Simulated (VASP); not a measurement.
LiNbO3:

```
Li Nb O
1.0
     2.57580    1.48714    4.62300
    -2.57580    1.48714    4.62300
     0.00000   -2.97428    4.62300
Li Nb O
2 2 6
Direct
  0.28150 0.28150 0.28150
  0.78150 0.78150 0.78150
  0.00006 0.00006 0.00006
  0.50006 0.50006 0.50006
  0.11231 0.35836 0.71959
  0.71959 0.11231 0.35836
  0.35836 0.71959 0.11231
  0.21959 0.85836 0.61231
  0.85836 0.61231 0.21959
  0.61231 0.21959 0.85836
```

```yaml
Program: VASP 6.6.1
Task: relaxation of cell and atoms
Functional: PBE
Potentials_or_basis: VASP PAW PBE potentials, release 64 (Li_sv, Nb_sv, O)
Cutoff: 600 eV
k_mesh: 6 × 6 × 6
Occupations: fermi-dirac, width 0.02 eV
Spin: no spin polarisation
```

At the start: pressure 4.0 GPa; volume 10.63 Å³/atom.

Q: How do energy, volume and symmetry change on relaxing?

A: Over 9 steps the energy falls by 2.9 meV/atom and the volume is 10.86 Å³/atom (+2.2 %); space group R3c (No. 161, to 0.1 Å) before and after.

Step by step:
| step | energy change (eV) | largest force (eV/Å) | pressure (GPa) | volume (Å³) |
| --- | --- | --- | --- | --- |
| 1 | 0.0000 | 0.1949 | 4.04 | 106.25 |
| 2 | 0.0204 | 0.4642 | -4.71 | 110.42 |
| 3 | -0.0239 | 0.1365 | 0.15 | 107.99 |
| 4 | -0.0280 | 0.0449 | 0.03 | 108.37 |
| 5 | -0.0285 | 0.0150 | -0.01 | 108.55 |
| 6 | -0.0285 | 0.0175 | -0.01 | 108.56 |
| 7 | -0.0285 | 0.0092 | -0.03 | 108.55 |
| 8 | -0.0286 | 0.0054 | -0.05 | 108.55 |
| 9 | -0.0286 | 0.0034 | -0.05 | 108.55 |

Final structure:
```xyz
10
Lattice="2.5916 1.4963 4.6656 -2.5916 1.4963 4.6656 0.0000 -2.9925 4.6656" Properties=species:S:1:pos:R:3 pbc="T T T"
Li    0.0000    0.0000    3.9411
Li    0.0000    0.0000   10.9395
Nb    0.0000    0.0000    0.0031
Nb    0.0000    0.0000    7.0015
O    -0.6425   -1.4561    5.5521
O     1.5823    0.1716    5.5521
O    -0.9397    1.2845    5.5521
O    -1.6519   -0.2118    7.8849
O     0.6425    1.5365    7.8849
O     1.0094   -1.3247    7.8849
```

Caveat: the cutoff is under 1.25 times the usual one of these potentials, so pressure, stress and relaxed cells hold a basis-set (Pulay) error.

The PBE cell relaxation behind this (10 atoms in its input) took 25 min (wall time) on one MPI rank of Intel Xeon Platinum 8259CL (Skylake/Cascade Lake). Command: `mpirun -np 1 vasp_std > vasp.out`. The host was shared, so the time is rough.
